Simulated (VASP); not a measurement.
# Co (I4/mmm) in VASP: single point with LDA

Aim: the single point of Co with LDA.

Everything below comes from runs of VASP 6.6.1. Logs are shortened: lines on timing, memory, paths and dates and some standing lists are left out, and cuts for length are marked.

## 1. The cell of the first run

The typed cell holds 2 atoms: a = 2.416 Å, b = 2.416 Å, c = 3.416 Å, α = 90.00°, β = 90.00°, γ = 90.00°.

This isn't the form of Co at room conditions, which is hcp.

## 2. Single point, LDA, collinear spin, ferromagnetic start (9.97 Å³/atom)

Contents of INCAR:

```
  PREC = Accurate
  ENCUT = 690
  EDIFF = 1E-6
  ISMEAR = -1
  SIGMA = 0.05
  LREAL = False
  LASPH = True
  NELM = 200
  ALGO = Normal
  ISIF = 2
  LWAVE = False
  LCHARG = False
  ISPIN = 2
  MAGMOM = 1.538 1.538
  LORBIT = 11
  LMAXMIX = 4
  NBANDS = 28
  GGA_COMPAT = False
```

Contents of KPOINTS:

```
regular mesh
0
Gamma
  15 15 11
```

Contents of POSCAR:

```
Co
1.0
    2.4164432106      0.0000000000      0.0000000000
    0.0000000000      2.4164432106      0.0000000000
    0.0000000000      0.0000000000      3.4162560366
Co
2
Direct
    0.0000000000      0.0000000000      0.0000000000
    0.5000000000      0.5000000000      0.5000000000
```

Potentials or basis: VASP PAW LDA potentials, release 64 (Co_sv).

On the command line:

```
$ cat potpaw_LDA.64/Co_sv/POTCAR > POTCAR
$ mpirun -np 1 vasp_std > vasp.out
```

OUTCAR:

```text
PREC = Accurate
   ENCUT = 690
   EDIFF = 1E-6
   ISMEAR = -1
   LREAL = False
   LASPH = True
   NELM = 200
   ISIF = 2
   ISPIN = 2
   LORBIT = 11

 ion  position               nearest neighbor table
   1  0.000  0.000  0.000-   2 2.42   2 2.42   2 2.42   2 2.42   2 2.42   2 2.42   2 2.42   2 2.42

   2  0.500  0.500  0.500-   1 2.42   1 2.42   1 2.42   1 2.42   1 2.42   1 2.42   1 2.42   1 2.42

  LATTYP: Found a simple tetragonal cell.
 ALAT       =     2.4164432106
 C/A-ratio  =     1.4137539097

  Lattice vectors:

 A1 = (   2.4164432106,   0.0000000000,   0.0000000000)
 A2 = (   0.0000000000,   2.4164432106,   0.0000000000)
 A3 = (   0.0000000000,   0.0000000000,   3.4162560366)

Analysis of symmetry for initial positions (statically):
=====================================================================
 Subroutine PRICEL returns following result:

  LATTYP: Found a body centered tetragonal cell.
 ALAT       =     2.4164432106
 C/A-ratio  =     1.4137539097

  Lattice vectors:

 A1 = (  -1.2082216053,  -1.2082216053,  -1.7081280183)
 A2 = (   1.2082216053,   1.2082216053,  -1.7081280183)
 A3 = (   1.2082216053,  -1.2082216053,   1.7081280183)

   2 primitive cells build up your supercell.

 Routine SETGRP: Setting up the symmetry group for a
 simple tetragonal supercell.

 Subroutine GETGRP returns: Found 16 space group operations
 (whereof 16 operations were pure point group operations)
 out of a pool of 16 trial point group operations.

The static configuration has the point symmetry D_4h.

Analysis of symmetry for dynamics (positions and initial velocities):
=====================================================================
 Subroutine PRICEL returns following result:

  LATTYP: Found a body centered tetragonal cell.
 ALAT       =     2.4164432106
 C/A-ratio  =     1.4137539097

  Lattice vectors:

 A1 = (  -1.2082216053,  -1.2082216053,  -1.7081280183)
 A2 = (   1.2082216053,   1.2082216053,  -1.7081280183)
 A3 = (   1.2082216053,  -1.2082216053,   1.7081280183)

   2 primitive cells build up your supercell.

 Routine SETGRP: Setting up the symmetry group for a
 simple tetragonal supercell.

 Subroutine GETGRP returns: Found 16 space group operations
 (whereof 16 operations were pure point group operations)
 out of a pool of 16 trial point group operations.

The dynamic configuration has the point symmetry D_4h.

Analysis of structural, dynamic, and magnetic symmetry:
=====================================================================
 Subroutine PRICEL returns following result:

  LATTYP: Found a body centered tetragonal cell.
 ALAT       =     2.4164432106
 C/A-ratio  =     1.4137539097

  Lattice vectors:

 A1 = (  -1.2082216053,  -1.2082216053,  -1.7081280183)
 A2 = (   1.2082216053,   1.2082216053,  -1.7081280183)
 A3 = (   1.2082216053,  -1.2082216053,   1.7081280183)

   2 primitive cells build up your supercell.

 Routine SETGRP: Setting up the symmetry group for a
 simple tetragonal supercell.

 Subroutine GETGRP returns: Found 16 space group operations
 (whereof 16 operations were pure point group operations)
 out of a pool of 16 trial point group operations.

The overall configuration has the point symmetry D_4h.

 Subroutine INISYM returns: Found 16 space group operations
 (whereof 16 operations are pure point group operations),
 and found     2 'primitive' translations

----------------------------------------------------------------------------------------

                                     Primitive cell

  volume of cell :       9.9741

  direct lattice vectors                    reciprocal lattice vectors
    -1.208221605 -1.208221605 -1.708128018     0.000000000 -0.413831368 -0.292718107
     1.208221605  1.208221605 -1.708128018     0.413831368  0.000000000 -0.292718107
     1.208221605 -1.208221605  1.708128018     0.413831368 -0.413831368  0.000000000

  length of vectors
     2.416050542  2.416050542  2.416050542     0.506892781  0.506892781  0.585245933

  position of ions in fractional coordinates (direct lattice)
     0.000000000  0.000000000  0.000000000

  ion indices of the primitive-cell ions
   primitive index   ion index
                 1           1

----------------------------------------------------------------------------------------

 KPOINTS: regular mesh

Automatic generation of k-mesh.
 Grid dimensions read from file:
 generate k-points for:   15   15   11

 Generating k-lattice:

  Cartesian coordinates                     Fractional coordinates (reciprocal lattice)
     0.027588758  0.000000000  0.000000000     0.066666667  0.000000000  0.000000000
     0.000000000  0.027588758  0.000000000     0.000000000  0.066666667  0.000000000
     0.000000000  0.000000000  0.026610737     0.000000000  0.000000000  0.090909091

  Length of vectors
     0.027588758  0.027588758  0.026610737

  Shift w.r.t. Gamma in fractional coordinates (k-lattice)
     0.000000000  0.000000000  0.000000000

 Subroutine IBZKPT returns following result:
 ===========================================

 Found    216 irreducible k-points:

 Following reciprocal coordinates:
            Coordinates               Weight
  0.000000  0.000000  0.000000      1.000000
  0.066667  0.000000  0.000000      4.000000
  0.133333  0.000000  0.000000      4.000000
  0.200000  0.000000  0.000000      4.000000
  0.266667  0.000000  0.000000      4.000000
  0.333333  0.000000  0.000000      4.000000
[... 16 lines left out ...]
  0.266667  0.200000  0.000000      8.000000
  0.333333  0.200000  0.000000      8.000000
 [... further k-points ...]
   k-points           NKPTS =    216   k-points in BZ     NKDIM =    216   number of bands    NBANDS=     28
   number of dos      NEDOS =    301   number of ions     NIONS =      2
   total plane-waves  NPLWV =  17280
   dimension x,y,z NGX =    24 NGY =   24 NGZ =   30
   dimension x,y,z NGXF=    48 NGYF=   48 NGZF=   60
   ions per type =               2
   NGX,Y,Z   is equivalent  to a cutoff of  16.51, 16.51, 14.60 a.u.
   NGXF,Y,Z  is equivalent  to a cutoff of  33.02, 33.02, 29.20 a.u.
 SYSTEM =  unknown system
   PREC   = accura    normal or accurate (medium, high low for compatibility)
   ISTART =      0    job   : 0-new  1-cont  2-samecut
   ICHARG =      2    charge: 1-file 2-atom 10-const
   ISPIN  =      2    spin polarized calculation?
   LNONCOLLINEAR =      F non collinear calculations
   LSORBIT =      F    spin-orbit coupling
   LASPH  =      T    aspherical Exc in radial PAW
   ENCUT  =  690.0 eV  50.71 Ry    7.12 a.u.   5.18  5.18  7.32*2*pi/ulx,y,z
   NELM   =    200;   NELMIN=  2; NELMDL= -5     # of ELM steps
   EDIFF  = 0.1E-05   stopping-criterion for ELM
   LREAL  =      F    real-space projection
   EDIFFG = 0.1E-04   stopping-criterion for IOM
   NSW    =      0    number of steps for IOM
   IBRION =     -1    ionic relax: 0-MD 1-quasi-New 2-CG
   NFREE  =      0    steps in history (QN), initial steepest desc. (CG)
   ISIF   =      2    stress and relaxation
   ISYM   =      2    0-nonsym 1-usesym 2-fastsym
   POTIM  = 0.5000    time-step for ionic-motion
   TEBEG  =    0.0;   TEEND  =   0.0 temperature during run
   PSTRESS=    0.0 pullay stress
   NELECT =      34.0000    total number of electrons
   NUPDOWN=      -1.0000    fix difference up-down
   EMIN   =  10.00;   EMAX   =-10.00  energy-range for DOS
   EFERMI =   0.00;   METHOD = LEGACY
   ISMEAR =    -1;   SIGMA  =   0.05  broadening in eV -4-tet -1-fermi 0-gaus
   EFERMI_NEDOS =   21; number of points for ismear=-14 and -15
   IALGO  =     38    algorithm
   IMIX   =      4    mixing-type and parameters
     AMIX     =   0.40;   BMIX     =  1.00
     AMIX_MAG =   1.60;   BMIX_MAG =  1.00
  volume/ion in A,a.u.               =       9.97        67.31
  Fermi-wavevector in a.u.,A,eV,Ry     =   1.955540  3.695434 52.030514  3.824135
  Thomas-Fermi vector in A             =   2.981860
   LORBIT       =     11    0 simple, 1 ext, 2 COOP (PROOUT), +10 PAW based schemes
   GGA     = CA    functional components
   LHFCALC =     F    Hartree Fock is set to
   AEXX    =    0.0000 exact exchange contribution
   IVDW    =     0    specifies the selected vdW correction
   LEPSILON=     F    determine dielectric tensor
   LRPA    =     F    only Hartree local field effects (RPA)
 spin polarized calculation
  energy-cutoff  :      690.00
  volume of cell :       19.95
 maximum number of plane-waves:       838
 NGX is ok and might be reduce to    24

 number of electron      34.0000030 magnetization       2.9945292

 Free energy of the ion-electron system (eV)
  ---------------------------------------------------
  ext. energy  EPLUGINS =         0.00000000
  ---------------------------------------------------
  free energy    TOTEN  =       -16.30984539 eV

  energy without entropy =      -16.28791066  energy(sigma->0) =      -16.29887802

 E-fermi :  12.9529     XC(G=0): -14.8651

 val. band max:       12.9525422137   @ k =   0.2000   0.0000   0.2727
 cond. band min:      12.9550593249   @ k =   0.0667   0.0667   0.1818
 fundamental gap:      0.0025171111
 Fermi energy:        12.9528525616

 spin component 1

 k-point     1 :       0.0000    0.0000    0.0000
  band No.  band energies     occupation
      1     -81.9899      1.00000
      2     -81.8792      1.00000
      3     -45.9718      1.00000
      4     -45.7128      1.00000
      5     -45.7128      1.00000
      6     -45.5507      1.00000
[... 20 lines left out ...]
     27      41.5405      0.00000
     28      41.5411      0.00000

 k-point     2 :       0.0667    0.0000    0.0000
  band No.  band energies     occupation
      1     -81.9875      1.00000
      2     -81.8792      1.00000
      3     -45.9664      1.00000
      4     -45.7216      1.00000
      5     -45.7105      1.00000
      6     -45.5615      1.00000
[... 20 lines left out ...]
     27      40.1451      0.00000
     28      40.8568      0.00000

 k-point     3 :       0.1333    0.0000    0.0000
  band No.  band energies     occupation
      1     -81.9806      1.00000
      2     -81.8793      1.00000
      3     -45.9498      1.00000
      4     -45.7456      1.00000
      5     -45.7028      1.00000
      6     -45.5960      1.00000
[... 616 lines left out ...]
      3     -45.8547      1.00000
      4     -45.8329      1.00000
      5     -45.7489      1.00000
      6     -45.7113      1.00000
[... 20 lines left out ...]
     27      35.8999      0.00000
     28      42.1581      0.00000

 k-point    24 :       0.3333    0.2000    0.0000
  band No.  band energies     occupation
      1     -81.9267      1.00000
      2     -81.8817      1.00000
      3     -45.8647      1.00000
      4     -45.8212      1.00000
      5     -45.8021      1.00000
      6     -45.6992      1.00000
[... 20 lines left out ...]
     27      36.8011      0.00000
     28      41.9414      0.00000

 [... further k-points ...]

 spin component 2

 k-point     1 :       0.0000    0.0000    0.0000
  band No.  band energies     occupation
      1     -80.2431      1.00000
      2     -80.1257      1.00000
      3     -44.2979      1.00000
      4     -44.0217      1.00000
      5     -44.0217      1.00000
      6     -43.8476      1.00000
[... 20 lines left out ...]
     27      41.7549      0.00000
     28      41.7612      0.00000

 k-point     2 :       0.0667    0.0000    0.0000
  band No.  band energies     occupation
      1     -80.2405      1.00000
      2     -80.1257      1.00000
      3     -44.2920      1.00000
      4     -44.0311      1.00000
      5     -44.0191      1.00000
      6     -43.8607      1.00000
[... 20 lines left out ...]
     27      40.3954      0.00000
     28      41.1345      0.00000

 k-point     3 :       0.1333    0.0000    0.0000
  band No.  band energies     occupation
      1     -80.2332      1.00000
      2     -80.1259      1.00000
      3     -44.2743      1.00000
      4     -44.0569      1.00000
      5     -44.0109      1.00000
      6     -43.8977      1.00000
[... 616 lines left out ...]
      3     -44.1723      1.00000
      4     -44.1505      1.00000
      5     -44.0614      1.00000
      6     -44.0203      1.00000
[... 20 lines left out ...]
     27      36.2979      0.00000
     28      42.6847      0.00000

 k-point    24 :       0.3333    0.2000    0.0000
  band No.  band energies     occupation
      1     -80.1760      1.00000
      2     -80.1284      1.00000
      3     -44.1847      1.00000
      4     -44.1364      1.00000
      5     -44.1183      1.00000
      6     -44.0074      1.00000
[... 20 lines left out ...]
     27      37.1975      0.00000
     28      42.4156      0.00000

 [... further k-points ...]

------------------------ aborting loop because EDIFF is reached ----------------------------------------

  FORCE on cell =-STRESS in cart. coord.  units (eV):
  Direction    XX          YY          ZZ          XY          YZ          ZX
  --------------------------------------------------------------------------------------
  -------------------------------------------------------------------------------------
  Total        0.0619527      0.0619527      0.0729841      0.0000000      0.0000000      0.0000000
  in kB        4.9758492      4.9758492      5.8618561      0.0000000      0.0000000      0.0000000
  external PRESSURE =       5.2711848 kB  Pullay stress =       0.0000000 kB

 VOLUME and BASIS-vectors are now :
 -----------------------------------------------------------------------------
  energy-cutoff  :      690.00
  volume of cell :       19.95
      direct lattice vectors                 reciprocal lattice vectors
     2.416443211  0.000000000  0.000000000     0.413831368  0.000000000  0.000000000
     0.000000000  2.416443211  0.000000000     0.000000000  0.413831368  0.000000000
     0.000000000  0.000000000  3.416256037     0.000000000  0.000000000  0.292718107

 POSITION                                       TOTAL-FORCE (eV/Angst)
 -----------------------------------------------------------------------------------
      0.00000      0.00000      0.00000        -0.000000      0.000000      0.000000
      1.20822      1.20822      1.70813         0.000000      0.000000     -0.000000
 -----------------------------------------------------------------------------------
    total drift:                                0.000000      0.000000     -0.000000

  FREE ENERGIE OF THE ION-ELECTRON SYSTEM (eV)
  ---------------------------------------------------
  free  energy   TOTEN  =       -16.3098453902 eV

  energy  without entropy=      -16.2879106551  energy(sigma->0) =      -16.29887802

 total charge

# of ion       s       p       d       tot
------------------------------------------
    1        2.266   6.140   6.732  15.139
    2        2.266   6.140   6.732  15.139
--------------------------------------------------
tot          4.532  12.281  13.465  30.278

 magnetization (x)

# of ion       s       p       d       tot
------------------------------------------
    1       -0.004  -0.010   1.537   1.523
    2       -0.004  -0.010   1.537   1.523
--------------------------------------------------
tot         -0.009  -0.019   3.073   3.045
```

Wall time 3.4 min (1 thread of Intel Xeon 6975P-C (Granite Rapids), shared host); peak memory 0.32 GiB.

What came out:

* Free energy: -16.3098 eV
* Pressure: 0.5 GPa
* Net moment: 2.99 μB per cell
* Site moments: Co +1.52 μB
* Valence electrons inside the program's atomic spheres: Co 15.14

Stress tensor (GPa, compression positive):
```
0.50 0.00 0.00
0.00 0.50 0.00
0.00 0.00 0.59
```
